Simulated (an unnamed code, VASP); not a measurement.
## One calculation of CCl, two programs

```xyz
4
Lattice="3.0108 0.0000 0.0000 -1.5054 2.6074 0.0000 0.0000 0.0000 32.0000" Properties=species:S:1:pos:R:3 pbc="T T T"
C     0.0000    1.7383   16.2631
C     1.5054    0.8691   15.7369
Cl    0.0000    1.7383   18.0073
Cl    1.5054    0.8691   13.9927
```

Change from the starting cell: biaxial strain +0.040, atoms relaxed.

Alike in both runs: functional PBE; dispersion D3(BJ); k mesh 12 × 12 × 1; occupations gaussian, width 0.02 eV; no spin polarisation.

The unnamed code relaxed the structure, and its values are those at the end. VASP's run is a single point on that final structure, the one shown.

```csv
,VASP,unnamed code
version,VASP 6.6.1,unnamed code
potentials or method,"VASP PAW PBE potentials, release 64 (C, Cl), cutoff 520 eV","scalar-relativistic, plane waves, PAW"
valence electrons in the cell,22,22
```

The unnamed code gave:

```
gap on the k mesh at the Fermi level (eV) : 1.07
least direct gap on the mesh (eV)         : 1.07
rms of the force components (eV/Å)        : 0.000
```

Q: What did VASP give for the same quantities?

A: gap on the k mesh at the Fermi level (eV): 1.10; least direct gap on the mesh (eV): 1.10; rms of the force components (eV/Å): 0.060.

The unnamed code's warnings: stress scf threshold loose.
